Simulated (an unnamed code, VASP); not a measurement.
# Two plane-wave programs on CdS5

```
Cd S
1.0
     4.71400    0.00134   -0.10514
    -0.00304    4.81145   -0.08926
    -1.35721   -1.22353   16.84496
Cd S
2 10
Cartesian
  0.0565 4.4029 -0.0536
  2.4144 1.9956 -0.1113
  0.7722 3.3364 11.4309
  2.1671 1.8808 12.1976
  2.9959 0.9129 10.6513
  1.5981 4.2435 9.8495
  4.0052 -0.3011 4.4238
  2.6385 3.0821 5.1689
  3.5316 2.1493 6.7059
  0.1834 0.6929 6.0263
  0.0836 2.0180 1.1123
  1.0303 3.1572 15.5675
```

Change from the starting cell: the structure that the rattled cell fell into.

Alike in both runs: functional PBE; k mesh 6 × 6 × 2; occupations gaussian, width 0.02 eV; no spin polarisation.

The unnamed code relaxed the structure, and its values are those at the end. VASP's run is a single point on that final structure, the one shown.

```csv
,VASP,unnamed code
version,VASP 6.6.1,unnamed code
potentials or method,"VASP PAW PBE potentials, release 64 (Cd, S)","scalar-relativistic, plane waves, PAW"
plane-wave cutoff (eV),520,420
valence electrons in the cell,84,100
```

VASP gave:

```
gap on the k mesh at the Fermi level (eV) : 0.93
least direct gap on the mesh (eV)         : 0.93
pressure (GPa)                            : -0.2
rms of the force components (eV/Å)        : 0.067
```

Estimate the unnamed code's values.

gap on the k mesh at the Fermi level (eV): 0.93; least direct gap on the mesh (eV): 0.93; pressure (GPa): 0.0; rms of the force components (eV/Å): 0.003.

VASP's potentials hold 84 valence electrons a cell and the unnamed code's 100, so a difference there can come from the potentials and not from the codes.

How long it took:

- unnamed code: 176 s of wall time on 4 threads of an Intel Xeon 6975P-C (Granite Rapids), started by `dft run input.yaml --threads 4 --pin off --max-ram 10240MiB --backend cpu --events-out ev --progress --plain --runs-dir out`.

Each run was timed once on a shared host, so it is rough. The unnamed code's time covers its whole relaxation, of 14 steps. The unnamed code was a development build. These times show the scale of the cost.
